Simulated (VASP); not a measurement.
## InP: single point with PBE

InP:

```
In P
1.0
     0.06266    2.95737    2.95737
     2.95737    0.06266    2.95737
     2.95737    2.95737    0.06266
In P
1 1
Direct
  0.00182 0.00182 0.00182
  0.24818 0.24818 0.24818
```

This cell differs from its parent crystal: epitaxial 111 strain -2.0%.

- Program: VASP 6.6.1
- Task: single point
- Functional: PBE
- Potentials or basis: VASP PAW PBE potentials, release 64 (In_d, P)
- Cutoff: 520 eV
- k mesh: 4 × 4 × 4
- Occupations: gaussian, width 0.01 eV
- Spin: no spin polarisation

```json
{
  "Pressure": "3.8 GPa",
  "Band gap on the k mesh": "0.62 eV, direct"
}
```

Stress tensor (GPa, compression positive):
```
 3.83 -0.95 -0.95
-0.95  3.83 -0.95
-0.95 -0.95  3.83
```

Levels at points of the mesh, in eV from the valence-band top:
| k point | band 5 | band 6 | band 7 | band 8 | band 9 | band 10 | band 11 | band 12 | band 13 | band 14 |
| --- | --- | --- | --- | --- | --- | --- | --- | --- | --- | --- |
| (0.00, 0.00, 0.00) | -14.17 | -11.63 | -0.23 | 0.00 | 0.00 | 0.62 | 3.79 | 4.10 | 4.10 | 8.52 |
| (0.50, 0.00, 0.00) | -14.15 | -9.85 | -5.82 | -1.18 | -1.02 | 1.32 | 4.63 | 4.69 | 7.00 | 9.44 |
| (0.50, 0.50, 0.00) | -14.13 | -9.22 | -5.87 | -2.53 | -2.31 | 1.60 | 2.22 | 9.02 | 9.47 | 9.69 |
| (0.50, 0.50, 0.50) | -14.16 | -10.00 | -5.94 | -0.93 | -0.93 | 1.70 | 4.87 | 4.87 | 7.04 | 9.36 |

It took 11 s on 1 thread of Intel Xeon 8259CL, with other jobs on the host, peak memory 0.17 GiB.

Caveat: the k points lie up to 0.47 Å⁻¹ apart; the cell differs from its parent crystal (epitaxial 111 strain -2.0%); spin-orbit coupling is left out, which moves the levels of the heavy elements.
